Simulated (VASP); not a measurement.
# FeO (R-3m) in VASP: a series of runs

The runs below take FeO through single point, with PBEsol+U, PBEsol.

All numbers are computed with VASP 6.6.1; they aren't measurements. Logs are shortened: lines on timing, memory, paths and dates and some standing lists are left out, and cuts for length are marked.

## (1) The cell of the first run

The structure is trigonal, space group R-3m (No. 166). The conventional cell has a = 3.038 Å, b = 3.038 Å, c = 7.559 Å, α = 90.00°, β = 90.00°, γ = 120.00°. Within 2.9 Å of Fe (site symmetry -3m) lie 6 O at 2.16 Å. Within 2.9 Å of O (site symmetry -3m) lie 6 Fe at 2.16 Å.

## (2) Single point, PBEsol+U, collinear spin, ferromagnetic start

The input, INCAR:

```
ALGO     = Normal         # electronic algorithm
EDIFF    = 1E-7           # SCF threshold, eV
ENCUT    = 520            # plane-wave cutoff, eV
GGA      = PS             # functional
ISIF     = 2              # what is computed and relaxed
ISMEAR   = -1             # smearing method
ISPIN    = 2              # spin polarisation
LASPH    = True           # aspherical terms in the spheres
LCHARG   = False          # write CHGCAR
LDAU     = True           # DFT+U
LDAUJ    = 0 0          
LDAUL    = 2 -1           # shell
LDAUPRINT= 1            
LDAUTYPE = 2            
LDAUU    = 2 0            # U, eV
LMAXMIX  = 4              # l up to which the mixer works
LORBIT   = 11             # projections on sites
LREAL    = False          # projectors in reciprocal space
LWAVE    = False          # write WAVECAR
MAGMOM   = 3 0            # initial moments
NBANDS   = 18             # bands
NELM     = 150            # most SCF steps
PREC     = Accurate       # precision mode
SIGMA    = 0.05           # smearing width, eV
```

The input, KPOINTS:

```
k-points
0
Gamma
  11 11 11
```

The input, POSCAR:

```
FeO
1.0
    1.5188209023      0.8768916568      2.5195772846
   -1.5188209023      0.8768916568      2.5195772846
    0.0000000000     -1.7537833136      2.5195772846
Fe O
1 1
Direct
    0.0000000000      0.0000000000      0.0000000000
    0.5000000000      0.5000000000      0.5000000000
```

Potentials or basis: VASP PAW PBE potentials, release 64 (Fe, O).

Launch:

```console
$ cat potpaw_PBE.64/Fe/POTCAR potpaw_PBE.64/O/POTCAR > POTCAR
$ mpirun -np 1 vasp_std > vasp.out
```

OUTCAR:

```text
EDIFF = 1E-7
   ENCUT = 520
   GGA = PS
   ISIF = 2
   ISMEAR = -1
   ISPIN = 2
   LASPH = True
   LORBIT = 11
   LREAL = False
   NELM = 150
   PREC = Accurate

 ion  position               nearest neighbor table
   1  0.000  0.000  0.000-   2 2.16   2 2.16   2 2.16   2 2.16   2 2.16   2 2.16
   2  0.500  0.500  0.500-   1 2.16   1 2.16   1 2.16   1 2.16   1 2.16   1 2.16

  LATTYP: Found a trigonal (rhomboedric) cell.
 ALAT       =     3.0698575869
 COS(alpha) =     0.5104391626

  Lattice vectors:

 A1 = (   1.5188209023,   0.8768916568,   2.5195772846)
 A2 = (  -1.5188209023,   0.8768916568,   2.5195772846)
 A3 = (   0.0000000000,  -1.7537833136,   2.5195772846)

Analysis of symmetry for initial positions (statically):
=====================================================================
 Subroutine PRICEL returns:
 Original cell was already a primitive cell.

 Routine SETGRP: Setting up the symmetry group for a
 trigonal (rhombohedral) supercell.

 Subroutine GETGRP returns: Found 12 space group operations
 (whereof 12 operations were pure point group operations)
 out of a pool of 12 trial point group operations.

The static configuration has the point symmetry D_3d.

Analysis of symmetry for dynamics (positions and initial velocities):
=====================================================================
 Subroutine PRICEL returns:
 Original cell was already a primitive cell.

 Routine SETGRP: Setting up the symmetry group for a
 trigonal (rhombohedral) supercell.

 Subroutine GETGRP returns: Found 12 space group operations
 (whereof 12 operations were pure point group operations)
 out of a pool of 12 trial point group operations.

The dynamic configuration has the point symmetry D_3d.

Analysis of structural, dynamic, and magnetic symmetry:
=====================================================================
 Subroutine PRICEL returns:
[... 168 lines left out ...]
 -0.0000  0.0849  0.0000 -0.0000  0.2578

 occupancies and eigenvectors

  o =  0.1320  v =  0.0000  0.0000  0.0000  0.0000  0.0000  0.5592 -0.0000 -0.0000 -0.8290  0.0000      0.0000  0.0000  0.0000  0.0000  0.0000  0.0000  0.0000  0.0000  0.0000  0.0000
  o =  0.1320  v =  0.0000  0.0000  0.0000  0.0000  0.0000  0.0000  0.8290  0.0000 -0.0000 -0.5592      0.0000  0.0000  0.0000  0.0000  0.0000  0.0000  0.0000  0.0000  0.0000  0.0000
  o =  0.3151  v =  0.0000  0.0000  0.0000  0.0000  0.0000  0.8290  0.0000 -0.0000  0.5592  0.0000      0.0000  0.0000  0.0000  0.0000  0.0000  0.0000  0.0000  0.0000  0.0000  0.0000
  o =  0.3151  v =  0.0000  0.0000  0.0000  0.0000  0.0000 -0.0000  0.5592 -0.0000 -0.0000  0.8290      0.0000  0.0000  0.0000  0.0000  0.0000  0.0000  0.0000  0.0000  0.0000  0.0000
  o =  0.3206  v =  0.0000  0.0000  0.0000  0.0000  0.0000  0.0000  0.0000  1.0000  0.0000  0.0000      0.0000  0.0000  0.0000  0.0000  0.0000  0.0000  0.0000  0.0000  0.0000  0.0000
  o =  0.9583  v = -0.8223 -0.0000 -0.0000 -0.5690 -0.0000  0.0000  0.0000  0.0000  0.0000  0.0000      0.0000  0.0000  0.0000  0.0000  0.0000  0.0000  0.0000  0.0000  0.0000  0.0000
  o =  0.9583  v =  0.0000  0.5690 -0.0000 -0.0000  0.8223  0.0000  0.0000  0.0000  0.0000  0.0000      0.0000  0.0000  0.0000  0.0000  0.0000  0.0000  0.0000  0.0000  0.0000  0.0000
  o =  0.9585  v =  0.0000 -0.0000 -1.0000  0.0000 -0.0000  0.0000  0.0000  0.0000  0.0000  0.0000      0.0000  0.0000  0.0000  0.0000  0.0000  0.0000  0.0000  0.0000  0.0000  0.0000
  o =  1.0028  v =  0.5690 -0.0000 -0.0000 -0.8223 -0.0000  0.0000  0.0000  0.0000  0.0000  0.0000      0.0000  0.0000  0.0000  0.0000  0.0000  0.0000  0.0000  0.0000  0.0000  0.0000
  o =  1.0028  v =  0.0000 -0.8223  0.0000 -0.0000  0.5690  0.0000  0.0000  0.0000  0.0000  0.0000      0.0000  0.0000  0.0000  0.0000  0.0000  0.0000  0.0000  0.0000  0.0000  0.0000

 number of electron      13.9999999 magnetization       4.0015045

 Free energy of the ion-electron system (eV)
  ---------------------------------------------------
  ext. energy  EPLUGINS =         0.00000000
  ---------------------------------------------------
  free energy    TOTEN  =       -14.80511917 eV

  energy without entropy =      -14.79384373  energy(sigma->0) =      -14.79948145

 E-fermi :   6.2724     XC(G=0): -12.3758

 val. band max:        6.2710363461   @ k =  -0.4545   0.1818  -0.0000
 cond. band min:       6.2764633501   @ k =  -0.0909   0.1818   0.0909
 fundamental gap:      0.0054270040
 Fermi energy:         6.2723919218

 spin component 1

 k-point     1 :       0.0000    0.0000    0.0000
  band No.  band energies     occupation
      1     -14.5257      1.00000
      2       1.1265      1.00000
      3       1.1729      1.00000
      4       1.1729      1.00000
      5       1.2413      1.00000
      6       1.2413      1.00000
[... 1001 lines left out ...]
     17      33.4379      0.00000
     18      35.1586      0.00000

 [... further k-points ...]
[... 5 lines left out ...]
  --------------------------------------------------------------------------------------
  -------------------------------------------------------------------------------------
  Total       -1.1015480     -1.1015480     -1.2432715      0.0000000      0.0000000      0.0000000
  in kB      -87.6561883    -87.6561883    -98.9339019      0.0000000      0.0000000      0.0000000
  external PRESSURE =     -91.4154262 kB  Pullay stress =       0.0000000 kB

 VOLUME and BASIS-vectors are now :
 -----------------------------------------------------------------------------
  energy-cutoff  :      520.00
  volume of cell :       20.13
      direct lattice vectors                 reciprocal lattice vectors
     1.518820902  0.876891657  2.519577285     0.329202738  0.190065290  0.132297324
    -1.518820902  0.876891657  2.519577285    -0.329202738  0.190065290  0.132297324
     0.000000000 -1.753783314  2.519577285     0.000000000 -0.380130579  0.132297324

 POSITION                                       TOTAL-FORCE (eV/Angst)
 -----------------------------------------------------------------------------------
      0.00000      0.00000      0.00000         0.000000     -0.000000      0.000000
      0.00000      0.00000      3.77937         0.000000      0.000000     -0.000000
 -----------------------------------------------------------------------------------
    total drift:                               -0.000000      0.000000     -0.000000

  FREE ENERGIE OF THE ION-ELECTRON SYSTEM (eV)
  ---------------------------------------------------
  free  energy   TOTEN  =       -14.8051191665 eV

  energy  without entropy=      -14.7938437259  energy(sigma->0) =      -14.79948145

 total charge

# of ion       s       p       d       tot
------------------------------------------
    1        0.294   0.365   6.073   6.732
    2        1.549   3.424   0.000   4.973
--------------------------------------------------
tot          1.843   3.789   6.073  11.705

 magnetization (x)

# of ion       s       p       d       tot
------------------------------------------
    1        0.026   0.020   3.664   3.710
    2        0.026   0.227   0.000   0.253
--------------------------------------------------
tot          0.052   0.248   3.664   3.963
```

Wall time 2 min (1 thread of Intel Xeon Platinum 8259CL at 2.50GHz (Skylake/Cascade Lake), shared host); peak memory 0.21 GiB.

Results:

* Free energy: -14.8051 eV
* Pressure: -9.1 GPa
* Band gap on the k mesh: zero (filled and empty bands overlap)
* Net moment: 4.00 μB per cell
* Site moments: Fe +3.71; O +0.25 μB
* Valence electrons inside the program's atomic spheres: Fe 6.73; O 4.97

Stress tensor (GPa, compression positive):
```
-8.77  0.00  0.00
 0.00 -8.77  0.00
 0.00  0.00 -9.89
```

Eigenvalues of the final occupation matrices:
```tsv
site	spin	trace	eigenvalues
site 1 d	1	4.88	0.96 0.96 0.96 1.00 1.00
site 1 d	2	1.21	0.13 0.13 0.32 0.32 0.32
```

Caveat: the cell stands under tension; the PAW data sets were made with another functional, which shifts forces and pressure a little; a cell with one magnetic atom can't hold antiferromagnetic order, which such compounds often take. The state reached can hang on the start; a lower one may exist.

## (3) Single point, PBEsol, collinear spin, ferromagnetic start

POSCAR is that of step 2.

The input, INCAR.step1:

```
ALGO = Normal ; EDIFF = 1E-6
ENCUT = 520 ; GGA = PS
ISIF = 2 ; ISMEAR = -1
ISPIN = 2 ; LASPH = T
LCHARG = T ; LMAXMIX = 4
LREAL = F ; LWAVE = F
MAGMOM = 3 0 ; NBANDS = 18
NELM = 150 ; PREC = Accurate
SIGMA = 0.05
```

The input, KPOINTS.step1:

```
k-points
0
Gamma
  11 11 11
```

The input, INCAR.step2:

```
ALGO = Normal ; EDIFF = 1E-6
ENCUT = 520 ; GGA = PS
ICHARG = 11 ; ISIF = 2
ISMEAR = -5 ; ISPIN = 2
LASPH = T ; LCHARG = F
LMAXMIX = 4 ; LORBIT = 11
LREAL = F ; LWAVE = F
MAGMOM = 3 0 ; NBANDS = 18
NEDOS = 2001 ; NELM = 150
PREC = Accurate ; SIGMA = 0.05
```

The input, KPOINTS.step2:

```
k-points
0
Gamma
  17 17 17
```

Potentials or basis: VASP PAW PBE potentials, release 64 (Fe, O).

Launch:

```console
$ cat potpaw_PBE.64/Fe/POTCAR potpaw_PBE.64/O/POTCAR > POTCAR
$ cp INCAR.step1 INCAR
$ cp KPOINTS.step1 KPOINTS
$ mpirun -np 1 vasp_std > vasp.out
$ cp INCAR.step2 INCAR
$ cp KPOINTS.step2 KPOINTS
$ mpirun -np 1 vasp_std > vasp.out
```

Run time: 3.3 min. Hardware: 1 thread of Intel Xeon Platinum 8259CL at 2.50GHz (Skylake/Cascade Lake), shared host; peak memory 0.36 GiB.

The run converged. Its results:

| Item | Value |
| --- | --- |
| Net moment | 4.00 μB per cell |
| Site moments | Fe +3.61; O +0.30 μB |
| Valence electrons inside the program's atomic spheres | Fe 6.73; O 4.96 |

Levels at points of the mesh, in eV from the Fermi level:
Spin up:
```csv
k point,band 7,band 8,band 9,band 10,band 11,band 12
"(0.00, 0.00, 0.00)",-3.78,-3.65,-3.65,-0.03,15.21,16.56
```
Spin down:
```csv
k point,band 2,band 3,band 4,band 5,band 6,band 7,band 8,band 9
"(0.00, 0.00, 0.00)",-3.29,-3.18,-3.18,-0.79,-0.70,-0.70,0.13,0.13
```

Caveat: the PAW data sets were made with another functional, which shifts forces and pressure a little; a cell with one magnetic atom can't hold antiferromagnetic order, which such compounds often take; semilocal functionals often make such compounds metallic where correlation or magnetic order opens a gap, which also shifts bond lengths.

## (4) Single point, PBEsol+U, collinear spin, ferromagnetic start

POSCAR is that of step 3.

The input, INCAR.step1:

```
SYSTEM = FeO
PREC = Accurate
ENCUT = 520
EDIFF = 1E-6
ISMEAR = -1
SIGMA = 0.05
LREAL = .FALSE.
LASPH = .TRUE.
NELM = 150
ALGO = Normal
ISIF = 2
LWAVE = .FALSE.
LCHARG = .TRUE.
ISPIN = 2
MAGMOM = 3 0
LMAXMIX = 4
LDAU = .TRUE.
LDAUTYPE = 2
LDAUL = 2 -1
LDAUU = 4 0
LDAUJ = 0 0
LDAUPRINT = 1
GGA = PS
NBANDS = 18
```

The input, KPOINTS.step1:

```
regular mesh
0
G
  11 11 11
  0 0 0
```

The input, INCAR.step2:

```
SYSTEM = FeO
PREC = Accurate
ENCUT = 520
EDIFF = 1E-6
ISMEAR = -5
SIGMA = 0.05
LREAL = .FALSE.
LASPH = .TRUE.
NELM = 150
ALGO = Normal
ISIF = 2
LWAVE = .FALSE.
LCHARG = .FALSE.
ISPIN = 2
MAGMOM = 3 0
LORBIT = 11
LMAXMIX = 4
LDAU = .TRUE.
LDAUTYPE = 2
LDAUL = 2 -1
LDAUU = 4 0
LDAUJ = 0 0
LDAUPRINT = 1
GGA = PS
NEDOS = 2001
ICHARG = 11
```

The input, KPOINTS.step2:

```
regular mesh
0
G
  17 17 17
  0 0 0
```

Potentials or basis: VASP PAW PBE potentials, release 64 (Fe, O).

Launch:

```console
$ cat potpaw_PBE.64/Fe/POTCAR potpaw_PBE.64/O/POTCAR > POTCAR
$ cp INCAR.step1 INCAR
$ cp KPOINTS.step1 KPOINTS
$ mpirun -np 1 vasp_std > vasp.out
$ cp INCAR.step2 INCAR
$ cp KPOINTS.step2 KPOINTS
$ mpirun -np 1 vasp_std > vasp.out
```

OUTCAR:

```text
SYSTEM = FeO
   PREC = Accurate
   ENCUT = 520
   EDIFF = 1E-6
   ISMEAR = -5
   LREAL = .FALSE.
   LASPH = .TRUE.
   NELM = 150
   ISIF = 2
   ISPIN = 2
   LORBIT = 11
   GGA = PS
   ICHARG = 11

 ion  position               nearest neighbor table
   1  0.000  0.000  0.000-   2 2.16   2 2.16   2 2.16   2 2.16   2 2.16   2 2.16
   2  0.500  0.500  0.500-   1 2.16   1 2.16   1 2.16   1 2.16   1 2.16   1 2.16

  LATTYP: Found a trigonal (rhomboedric) cell.
 ALAT       =     3.0698575869
 COS(alpha) =     0.5104391626

  Lattice vectors:

 A1 = (   1.5188209023,   0.8768916568,   2.5195772846)
 A2 = (  -1.5188209023,   0.8768916568,   2.5195772846)
 A3 = (   0.0000000000,  -1.7537833136,   2.5195772846)
[... 1021 lines left out ...]
 -----------------------------------------------------------------------------
  energy-cutoff  :      520.00
  volume of cell :       20.13
      direct lattice vectors                 reciprocal lattice vectors
     1.518820902  0.876891657  2.519577285     0.329202738  0.190065290  0.132297324
    -1.518820902  0.876891657  2.519577285    -0.329202738  0.190065290  0.132297324
     0.000000000 -1.753783314  2.519577285     0.000000000 -0.380130579  0.132297324

 POSITION                                       TOTAL-FORCE (eV/Angst)
 -----------------------------------------------------------------------------------
      0.00000      0.00000      0.00000         0.000000      0.000000      0.000000
      0.00000      0.00000      3.77937        -0.000000     -0.000000      0.000000
 -----------------------------------------------------------------------------------
    total drift:                               -0.000000      0.000000     -0.000000

  FREE ENERGIE OF THE ION-ELECTRON SYSTEM (eV)
  ---------------------------------------------------
  free  energy   TOTEN  =       -13.8490953282 eV

  energy  without entropy=      -13.8490953282  energy(sigma->0) =      -13.84909533

 total charge

# of ion       s       p       d       tot
------------------------------------------
    1        0.297   0.369   6.070   6.736
    2        1.548   3.434   0.000   4.982
--------------------------------------------------
tot          1.845   3.803   6.070  11.717

 magnetization (x)

# of ion       s       p       d       tot
------------------------------------------
    1        0.026   0.020   3.763   3.809
    2        0.022   0.184   0.000   0.206
--------------------------------------------------
tot          0.048   0.204   3.763   4.015
```

OUTCAR.step1:

```text
SYSTEM = FeO
   PREC = Accurate
   ENCUT = 520
   EDIFF = 1E-6
   ISMEAR = -1
   LREAL = .FALSE.
[... 1288 lines left out ...]
      0.00000      0.00000      0.00000        -0.000000      0.000000      0.000000
      0.00000      0.00000      3.77937         0.000000      0.000000      0.000000
 -----------------------------------------------------------------------------------
    total drift:                               -0.000000      0.000000     -0.000000

  FREE ENERGIE OF THE ION-ELECTRON SYSTEM (eV)
  ---------------------------------------------------
  free  energy   TOTEN  =       -13.8532444433 eV

  energy  without entropy=      -13.8421417823  energy(sigma->0) =      -13.84769311
```

OSZICAR.step1:

```text
N       E                     dE             d eps       ncg     rms          rms(c)
DAV:   1     0.710801872863E+02    0.71080E+02   -0.67150E+03 11338   0.907E+02
DAV:   2    -0.109451196983E+02   -0.82025E+02   -0.69494E+02 10856   0.203E+02
DAV:   3    -0.156249646999E+02   -0.46798E+01   -0.46078E+01 12152   0.530E+01
DAV:   4    -0.156571649590E+02   -0.32200E-01   -0.32187E-01 12650   0.420E+00
DAV:   5    -0.156573563292E+02   -0.19137E-03   -0.19136E-03 12344   0.331E-01    0.183E+01
DAV:   6    -0.139828466588E+02    0.16745E+01   -0.11756E+01 13480   0.583E+01    0.239E+01
DAV:   7    -0.138813316664E+02    0.10151E+00   -0.11802E+00 12038   0.227E+01    0.113E+01
DAV:   8    -0.138701196693E+02    0.11212E-01   -0.15897E-01 13446   0.342E+00    0.579E+00
DAV:   9    -0.138532381240E+02    0.16882E-01   -0.18365E-02 14170   0.129E+00    0.895E-01
DAV:  10    -0.138549481507E+02   -0.17100E-02   -0.12438E-02 13440   0.544E-01    0.230E-01
DAV:  11    -0.138556891715E+02   -0.74102E-03   -0.12261E-03 14126   0.140E-01    0.256E-01
DAV:  12    -0.138529482232E+02    0.27409E-02   -0.45801E-02 11694   0.685E-01    0.101E-01
DAV:  13    -0.138532064857E+02   -0.25826E-03   -0.15562E-04 12094   0.114E-01    0.512E-02
DAV:  14    -0.138532425020E+02   -0.36016E-04   -0.86005E-05 12162   0.617E-02    0.142E-02
DAV:  15    -0.138532445436E+02   -0.20415E-05   -0.28920E-06 11988   0.148E-02    0.680E-03
DAV:  16    -0.138532444433E+02    0.10028E-06   -0.42189E-07  6222   0.464E-03
   1 F= -.13853244E+02 E0= -.13847693E+02  d E =-.111027E-01  mag=     4.0024
```

Run time: 3 min. Hardware: 1 thread of Intel Xeon Platinum 8259CL at 2.50GHz (Skylake/Cascade Lake), shared host; peak memory 0.32 GiB.

Results:

```
Net moment                                            : 4.00 μB per cell
Site moments                                          : Fe +3.81; O +0.21 μB
Valence electrons inside the program's atomic spheres : Fe 6.74; O 4.98
```

Levels at points of the mesh, in eV from the Fermi level:
Spin up:
```
           k point  band 6  band 7  band 8  band 9  band 10  band 11  band 12  band 13
(0.00, 0.00, 0.00)   -6.37   -4.16   -4.06   -4.06    -0.48    14.73    14.78    15.14
```
Spin down:
| k point | band 2 | band 3 | band 4 | band 5 | band 6 | band 7 | band 8 | band 9 |
| --- | --- | --- | --- | --- | --- | --- | --- | --- |
| (0.00, 0.00, 0.00) | -3.74 | -3.64 | -3.64 | -0.79 | -0.69 | -0.69 | 0.26 | 0.96 |

Eigenvalues of the final occupation matrices:
| site | spin | trace | eigenvalues |
| --- | --- | --- | --- |
| site 1 d | 1 | 4.93 | 0.97 0.97 0.97 1.01 1.01 |
| site 1 d | 2 | 1.16 | 0.11 0.11 0.31 0.31 0.31 |

Caveat: the PAW data sets were made with another functional, which shifts forces and pressure a little; a cell with one magnetic atom can't hold antiferromagnetic order, which such compounds often take.

(Continued in part 2 of 2.)
